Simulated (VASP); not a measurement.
A run of VASP 6.6.1:

The input INCAR:

```
ALGO = Fast ; EDIFF = 1E-7
ENCUT = 520 ; GGA = PE
ISIF = 2 ; ISMEAR = 0
LASPH = True ; LCHARG = True
LELF = True ; LREAL = False
LVHAR = True ; LWAVE = False
NBANDS = 64 ; NELM = 100
PREC = Accurate ; SIGMA = 0.1
```

KPOINTS

```
k-points
0
Gamma
  4 1 4
```

POSCAR

```
GaSeCl
1.0
    5.5799340000      0.0000000000      0.0000000000
    0.0000000000     15.0654310000      0.0000000000
    0.0000000000      0.0000000000      3.8058790000
Ga Se Cl
4 4 4
Direct
    0.5321770000      0.1897180000      0.5000000000
    0.9678230000      0.6897180000      0.0000000000
    0.0321770000      0.3102820000      0.0000000000
    0.4678230000      0.8102820000      0.5000000000
    0.2391210000      0.6725870000      0.5000000000
    0.7391210000      0.8274130000      0.0000000000
    0.2608790000      0.1725870000      0.0000000000
    0.7608790000      0.3274130000      0.5000000000
    0.2335340000      0.9238550000      0.5000000000
    0.7335340000      0.5761450000      0.0000000000
    0.7664660000      0.0761450000      0.5000000000
    0.2664660000      0.4238550000      0.0000000000
```

Potentials or basis: VASP PAW PBE potentials, release 64 (Ga_d, Se, Cl).

Command:

```bash
$ cat potpaw_PBE.64/Ga_d/POTCAR potpaw_PBE.64/Se/POTCAR potpaw_PBE.64/Cl/POTCAR > POTCAR
$ mpirun -np 1 vasp_std > vasp.out
```

Hardware: 1 thread of AMD EPYC 7R43 64-Core Processor (Zen 3), on a shared host.

Question: How long does it take, and how much memory?

Answer: It took 8.4 min on 1 thread of AMD EPYC 7R43 64-Core Processor (Zen 3), on a shared host, peak memory 0.38 GiB. Counts: scf iterations 19, k points 9.
